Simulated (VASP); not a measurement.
# AlGa3AsP3 (P1) in VASP: single point with PBEsol

Aim: the single point of AlGa3AsP3 with PBEsol.

Program: VASP 6.6.1. These are calculated values, not measurements. Logs are shortened: lines on timing, memory, paths and dates and some standing lists are left out, and cuts for length are marked.

### 1 The cell of the first run

The typed cell holds 64 atoms: a = 10.999 Å, b = 10.999 Å, c = 10.999 Å, α = 90.00°, β = 90.00°, γ = 90.00°.

### 2 Single point, PBEsol

INCAR

```
  PREC = Accurate
  ENCUT = 500
  EDIFF = 1E-6
  ISMEAR = -1
  SIGMA = 0.05
  LREAL = Auto
  LASPH = T
  NELM = 120
  ALGO = Normal
  ISIF = 2
  LWAVE = F
  LCHARG = F
  GGA = PS
  NBANDS = 286
  ISYM = -1
  GGA_COMPAT = F
```

KPOINTS

```
explicit points
1
Reciprocal
  0.25000000   0.25000000   0.25000000 1
```

POSCAR

```
AlGa3AsP3
1.0
   10.9991671189      0.0000000000      0.0000000000
    0.0000000000     10.9991671189      0.0000000000
    0.0000000000      0.0000000000     10.9991671189
Al Ga As P
8 24 8 24
Direct
    0.9968780000      0.9966530000      0.9941940000
    0.5004990000      0.5012060000      0.9978380000
    0.7499020000      0.2497740000      0.9970860000
    0.7492520000      0.7496010000      0.9977620000
    0.7490420000      0.0009520000      0.2504760000
    0.7462570000      0.4965660000      0.2464500000
    0.9922690000      0.2497530000      0.2496100000
    0.9953290000      0.7529110000      0.2462280000
    0.9966230000      0.0044010000      0.5048580000
    0.9971060000      0.4964580000      0.9947550000
    0.9999930000      0.5011260000      0.5071820000
    0.5044830000      0.0049460000      0.9957350000
    0.5039420000      0.9973350000      0.5043360000
    0.5048480000      0.4964050000      0.5045100000
    0.2537850000      0.2535130000      0.9955970000
    0.2511040000      0.2501090000      0.5080520000
    0.2511370000      0.7499500000      0.9915520000
    0.2508110000      0.7498660000      0.5075540000
    0.7496590000      0.2499970000      0.5012540000
    0.7477020000      0.7533360000      0.5050060000
    0.2506020000      0.0008040000      0.2501030000
    0.2507100000      0.0011100000      0.7504400000
    0.2539120000      0.4966080000      0.2470690000
    0.2506830000      0.5003780000      0.7504340000
    0.7504670000      0.0009930000      0.7494470000
    0.7504720000      0.5003020000      0.7497960000
    0.0001590000      0.2503530000      0.7506200000
    0.9998790000      0.7499910000      0.7498360000
    0.5036710000      0.2530340000      0.2474430000
    0.5012750000      0.2504980000      0.7497030000
    0.5078840000      0.7507140000      0.2509680000
    0.5007530000      0.7506570000      0.7504240000
    0.1233320000      0.1261120000      0.1212940000
    0.1248060000      0.6242950000      0.1211670000
    0.3781870000      0.8751900000      0.1220660000
    0.3779200000      0.1260780000      0.3771410000
    0.3780740000      0.6242160000      0.3770380000
    0.8718640000      0.6244270000      0.3762580000
    0.1240650000      0.3735710000      0.3766770000
    0.1229330000      0.8751950000      0.3778770000
    0.1245110000      0.1253460000      0.6280470000
    0.1251570000      0.6249890000      0.6286820000
    0.6269390000      0.1268890000      0.1241160000
    0.6260640000      0.1253720000      0.6262040000
    0.6258280000      0.6246760000      0.1228110000
    0.6254220000      0.6255990000      0.6272820000
    0.3782590000      0.3748560000      0.1220510000
    0.3764750000      0.3754150000      0.6279670000
    0.3763560000      0.8756690000      0.6279030000
    0.8725050000      0.3747180000      0.1217000000
    0.8742330000      0.3742450000      0.6268680000
    0.8713870000      0.8769410000      0.1221620000
    0.8746030000      0.8759960000      0.6272200000
    0.3766050000      0.1264580000      0.8727360000
    0.3764050000      0.6247870000      0.8721140000
    0.8720760000      0.1249190000      0.3770310000
    0.8745660000      0.1253160000      0.8729600000
    0.8748110000      0.6249630000      0.8732360000
    0.1255010000      0.3751460000      0.8726540000
    0.1251890000      0.8749490000      0.8714720000
    0.6261750000      0.3738540000      0.3759490000
    0.6255680000      0.3757370000      0.8738320000
    0.6272210000      0.8760900000      0.3773350000
    0.6261200000      0.8761230000      0.8731020000
```

Potentials or basis: VASP PAW PBE potentials, release 64 (Al, Ga_d, As, P).

Command:

```bash
$ cat potpaw_PBE.64/Al/POTCAR potpaw_PBE.64/Ga_d/POTCAR potpaw_PBE.64/As/POTCAR potpaw_PBE.64/P/POTCAR > POTCAR
$ mpirun -np 1 vasp_std > vasp.out
```

OUTCAR:

```text
PREC = Accurate
   ENCUT = 500
   EDIFF = 1E-6
   ISMEAR = -1
   LREAL = Auto
   LASPH = T
   NELM = 120
   ISIF = 2
   GGA = PS
   ISYM = -1

 ion  position               nearest neighbor table
   1  0.997  0.997  0.994-  57 2.36  60 2.37  52 2.37  33 2.43
   2  0.500  0.501  0.998-  47 2.37  55 2.37  45 2.37  62 2.38
   3  0.750  0.250  0.997-  50 2.36  43 2.37  57 2.37  62 2.37
   4  0.749  0.750  0.998-  45 2.37  52 2.37  64 2.38  58 2.38
   5  0.749  0.001  0.250-  56 2.37  63 2.37  43 2.38  52 2.38
   6  0.746  0.497  0.246-  45 2.36  61 2.37  50 2.37  38 2.43
[... 56 lines left out ...]
  63  0.627  0.876  0.377-  20 2.36  31 2.36  13 2.36   5 2.37
  64  0.626  0.876  0.873-  25 2.37  12 2.37  32 2.37   4 2.38

IMPORTANT INFORMATION: All symmetrisations will be switched off!
NOSYMM: (Re-)initialisation of all symmetry stuff for point group C_1.

----------------------------------------------------------------------------------------

                                     Primitive cell

  volume of cell :    1330.6977

  direct lattice vectors                    reciprocal lattice vectors
    10.999167119  0.000000000  0.000000000     0.090915975  0.000000000  0.000000000
     0.000000000 10.999167119  0.000000000     0.000000000  0.090915975  0.000000000
     0.000000000  0.000000000 10.999167119     0.000000000  0.000000000  0.090915975

  length of vectors
    10.999167119 10.999167119 10.999167119     0.090915975  0.090915975  0.090915975

  position of ions in fractional coordinates (direct lattice)
     0.996878000  0.996653000  0.994194000
     0.500499000  0.501206000  0.997838000
     0.749902000  0.249774000  0.997086000
     0.749252000  0.749601000  0.997762000
     0.749042000  0.000952000  0.250476000
     0.746257000  0.496566000  0.246450000
[... 56 lines left out ...]
     0.627221000  0.876090000  0.377335000
     0.626120000  0.876123000  0.873102000

  ion indices of the primitive-cell ions
   primitive index   ion index
                 1           1
                 2           2
                 3           3
                 4           4
                 5           5
                 6           6
[... 56 lines left out ...]
                63          63
                64          64

----------------------------------------------------------------------------------------

 KPOINTS: explicit points

Read explicit list of k-points.

 Found      1 k-points:

 Following reciprocal coordinates:
            Coordinates               Weight
  0.250000  0.250000  0.250000      1.000000
   k-points           NKPTS =      1   k-points in BZ     NKDIM =      1   number of bands    NBANDS=    286
   number of dos      NEDOS =    301   number of ions     NIONS =     64
   total plane-waves  NPLWV = 512000
   dimension x,y,z NGX =    80 NGY =   80 NGZ =   80
   dimension x,y,z NGXF=   160 NGYF=  160 NGZF=  160
   ions per type =               8  24   8  24
   NGX,Y,Z   is equivalent  to a cutoff of  12.09, 12.09, 12.09 a.u.
   NGXF,Y,Z  is equivalent  to a cutoff of  24.18, 24.18, 24.18 a.u.
 SYSTEM =  unknown system
   PREC   = accura    normal or accurate (medium, high low for compatibility)
   ISTART =      0    job   : 0-new  1-cont  2-samecut
   ICHARG =      2    charge: 1-file 2-atom 10-const
   ISPIN  =      1    spin polarized calculation?
   LNONCOLLINEAR =      F non collinear calculations
   LSORBIT =      F    spin-orbit coupling
   LASPH  =      T    aspherical Exc in radial PAW
   ENCUT  =  500.0 eV  36.75 Ry    6.06 a.u.  20.05 20.05 20.05*2*pi/ulx,y,z
   NELM   =    120;   NELMIN=  2; NELMDL= -5     # of ELM steps
   EDIFF  = 0.1E-05   stopping-criterion for ELM
   LREAL  =      T    real-space projection
   EDIFFG = 0.1E-04   stopping-criterion for IOM
   NSW    =      0    number of steps for IOM
   IBRION =     -1    ionic relax: 0-MD 1-quasi-New 2-CG
   NFREE  =      0    steps in history (QN), initial steepest desc. (CG)
   ISIF   =      2    stress and relaxation
   ISYM   =     -1    0-nonsym 1-usesym 2-fastsym
   POTIM  = 0.5000    time-step for ionic-motion
   TEBEG  =    0.0;   TEEND  =   0.0 temperature during run
   PSTRESS=    0.0 pullay stress
   NELECT =     496.0000    total number of electrons
   NUPDOWN=      -1.0000    fix difference up-down
   EMIN   =  10.00;   EMAX   =-10.00  energy-range for DOS
   EFERMI =   0.00;   METHOD = LEGACY
   ISMEAR =    -1;   SIGMA  =   0.05  broadening in eV -4-tet -1-fermi 0-gaus
   EFERMI_NEDOS =   21; number of points for ismear=-14 and -15
   IALGO  =     38    algorithm
   IMIX   =      4    mixing-type and parameters
     AMIX     =   0.40;   BMIX     =  1.00
     AMIX_MAG =   1.60;   BMIX_MAG =  1.00
  volume/ion in A,a.u.               =      20.79       140.31
  Fermi-wavevector in a.u.,A,eV,Ry     =   1.178173  2.226423 18.886121  1.388091
  Thomas-Fermi vector in A             =   2.314506
   LORBIT       =      0    0 simple, 1 ext, 2 COOP (PROOUT), +10 PAW based schemes
   GGA     = PS    functional components
   LHFCALC =     F    Hartree Fock is set to
   AEXX    =    0.0000 exact exchange contribution
   IVDW    =     0    specifies the selected vdW correction
   LEPSILON=     F    determine dielectric tensor
   LRPA    =     F    only Hartree local field effects (RPA)
 non-spin polarized calculation
  energy-cutoff  :      500.00
  volume of cell :     1330.70
 maximum number of plane-waves:     33746
 NGX is ok and might be reduce to    80

 number of electron     496.0000102 magnetization

 Free energy of the ion-electron system (eV)
  ---------------------------------------------------
  ext. energy  EPLUGINS =         0.00000000
  ---------------------------------------------------
  free energy    TOTEN  =      -318.82384416 eV

  energy without entropy =     -318.82384410  energy(sigma->0) =     -318.82384413

 E-fermi :   5.1404     XC(G=0):  -9.8092

 val. band max:        4.2066454177   @ k =   0.2500   0.2500   0.2500
 cond. band min:       6.0760354321   @ k =   0.2500   0.2500   0.2500
 fundamental gap:      1.8693900143
 Fermi energy:         5.1404064039

 k-point     1 :       0.2500    0.2500    0.2500
  band No.  band energies     occupation
      1     -10.2294      2.00000
      2     -10.2277      2.00000
      3     -10.2235      2.00000
      4     -10.2179      2.00000
      5     -10.2148      2.00000
      6     -10.2123      2.00000
[... 252 lines left out ...]
    259       6.9220      0.00000
    260       6.9721      0.00000
 [bands above 260 left out]

------------------------ aborting loop because EDIFF is reached ----------------------------------------

  FORCE on cell =-STRESS in cart. coord.  units (eV):
  Direction    XX          YY          ZZ          XY          YZ          ZX
  --------------------------------------------------------------------------------------
  -------------------------------------------------------------------------------------
  Total        0.1518865      0.2779301      0.5529094     -6.0401900     -5.9329625     -5.9850286
  in kB        0.1828733      0.3346315      0.6657101     -7.2724673     -7.1433641     -7.2060524
  external PRESSURE =       0.3944050 kB  Pullay stress =       0.0000000 kB

 VOLUME and BASIS-vectors are now :
 -----------------------------------------------------------------------------
  energy-cutoff  :      500.00
  volume of cell :     1330.70
      direct lattice vectors                 reciprocal lattice vectors
    10.999167119  0.000000000  0.000000000     0.090915975  0.000000000  0.000000000
     0.000000000 10.999167119  0.000000000     0.000000000  0.090915975  0.000000000
     0.000000000  0.000000000 10.999167119     0.000000000  0.000000000  0.090915975

 POSITION                                       TOTAL-FORCE (eV/Angst)
 -----------------------------------------------------------------------------------
     10.96483     10.96235     10.93531        -0.019797     -0.014407     -0.009057
      5.50507      5.51285     10.97539        -0.005909     -0.011783      0.003098
      8.24830      2.74731     10.96712        -0.002497     -0.008974      0.027050
      8.24115      8.24499     10.97455         0.011524     -0.007145      0.008555
      8.23884      0.01047      2.75503        -0.001735     -0.006992     -0.000945
      8.20821      5.46181      2.71074        -0.000121     -0.020516     -0.015190
[... 56 lines left out ...]
      6.89891      9.63626      4.15037         0.001436     -0.000451      0.012694
      6.88680      9.63662      9.60339         0.004928      0.025012     -0.006921
 -----------------------------------------------------------------------------------
    total drift:                                0.032255     -0.010083      0.001433

  FREE ENERGIE OF THE ION-ELECTRON SYSTEM (eV)
  ---------------------------------------------------
  free  energy   TOTEN  =      -318.8238441601 eV

  energy  without entropy=     -318.8238440997  energy(sigma->0) =     -318.82384413
```

It took 22 min on 1 thread of Intel Xeon Platinum 8259CL at 2.50GHz (Skylake/Cascade Lake), shared host; peak memory 1.1 GiB.

What came out:

| Property | Result |
| --- | --- |
| Free energy | -318.8238 eV |
| Pressure | 0.0 GPa |
| Largest force | 0.040 eV/Å |
| Band gap on the k mesh | 1.87 eV |

Forces on the atoms (eV/Å):
```
Al  -0.020 -0.014 -0.009
Al  -0.006 -0.012  0.003
Al  -0.002 -0.009  0.027
Al   0.012 -0.007  0.009
Al  -0.002 -0.007 -0.001
Al   0.000 -0.021 -0.015
Al  -0.037  0.001 -0.004
Al  -0.021  0.011 -0.019
Ga   0.002  0.004  0.005
Ga  -0.001  0.000  0.005
Ga   0.022 -0.002  0.018
Ga  -0.002 -0.004  0.000
Ga   0.004 -0.004 -0.014
Ga  -0.008  0.005  0.003
Ga   0.006  0.002  0.003
Ga  -0.008  0.004  0.009
Ga   0.002  0.005 -0.017
Ga  -0.007  0.006  0.025
Ga   0.014  0.010 -0.012
Ga  -0.008  0.013 -0.008
Ga  -0.009  0.005  0.015
Ga   0.002 -0.006 -0.001
Ga   0.010 -0.008 -0.020
Ga   0.001  0.012 -0.010
Ga   0.000 -0.014  0.017
Ga  -0.010  0.019  0.008
Ga   0.003 -0.018 -0.006
Ga   0.009  0.010 -0.001
Ga   0.016  0.010 -0.014
Ga  -0.004 -0.004  0.003
Ga   0.021  0.000  0.001
Ga  -0.006 -0.010  0.009
As   0.015  0.002 -0.026
As   0.010 -0.015 -0.035
As   0.026  0.002 -0.023
As   0.022 -0.012  0.011
As   0.017 -0.008  0.015
As  -0.023 -0.004  0.023
As  -0.004  0.006  0.027
As   0.007  0.031  0.025
P   -0.011  0.006  0.023
P    0.002 -0.006  0.001
P    0.003  0.013 -0.009
P   -0.005  0.000 -0.003
P   -0.004  0.015 -0.006
P    0.005 -0.021  0.016
P   -0.009  0.004  0.001
P    0.009 -0.004  0.012
P   -0.006 -0.008 -0.003
P   -0.003  0.003 -0.003
P   -0.001 -0.007  0.001
P    0.001 -0.008 -0.003
P   -0.012  0.006  0.011
P    0.000  0.017 -0.011
P    0.001  0.003 -0.008
P   -0.017  0.007  0.021
P    0.008  0.007 -0.023
P   -0.005 -0.010 -0.012
P    0.005 -0.007 -0.011
P   -0.007 -0.007 -0.016
P    0.001 -0.020  0.015
P   -0.003  0.012 -0.022
P    0.001  0.000  0.013
P    0.005  0.025 -0.007
```

Caveat: the PAW data sets were made with another functional, which shifts forces and pressure a little; a shifted mesh leaves out Γ, where band edges can lie. A k mesh can miss the band edges.
